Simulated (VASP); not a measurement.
CdH2O2, 5 atoms in the cell. The structure is trigonal, space group P-3m1 (No. 164). The conventional cell has a = 3.308 Å, b = 3.308 Å, c = 5.243 Å, α = 90.00°, β = 90.00°, γ = 120.00°. Within 3.1 Å of Cd (site symmetry -3m) lie 6 O at 2.29 Å and 6 H at 3.03 Å. H (site symmetry 3m) has 1 O at 1.09 Å within 1.5 Å. Within 1.5 Å of O (site symmetry 3m) lie 1 H at 1.09 Å.  This cell differs from its parent crystal: ratio of the length along z to the lengths across it x 1.2, volume and fractional coordinates fixed.

```yaml
Program: VASP 6.6.1
Task: single point
Functional: PBEsol
Potentials_or_basis: VASP PAW PBE potentials, release 64 (Cd, H, O)
Cutoff: 520 eV
k_mesh: 12 × 12 × 8
Occupations: gaussian, width 0.05 eV
Spin: no spin polarisation
Dipole_correction: no
Further_INCAR_settings: ALGO = Normal; EDIFF = 1e-07; NBANDS = 21
```

Potentials or basis: VASP PAW PBE potentials, release 64 (Cd, H, O).

The run is started by

```sh
$ cat potpaw_PBE.64/Cd/POTCAR potpaw_PBE.64/H/POTCAR potpaw_PBE.64/O/POTCAR > POTCAR
$ mpirun -np 1 vasp_std > vasp.out
```

Hardware: 1 thread of Intel(R) Xeon(R) 6975P-C (Granite Rapids), with other jobs on the host.

Question: How long does it take, and how much memory?

Answer: Run time: 59 s on 1 thread of Intel(R) Xeon(R) 6975P-C (Granite Rapids), with other jobs on the host, peak memory 0.27 GiB. Counts: scf iterations 15, k points 131.
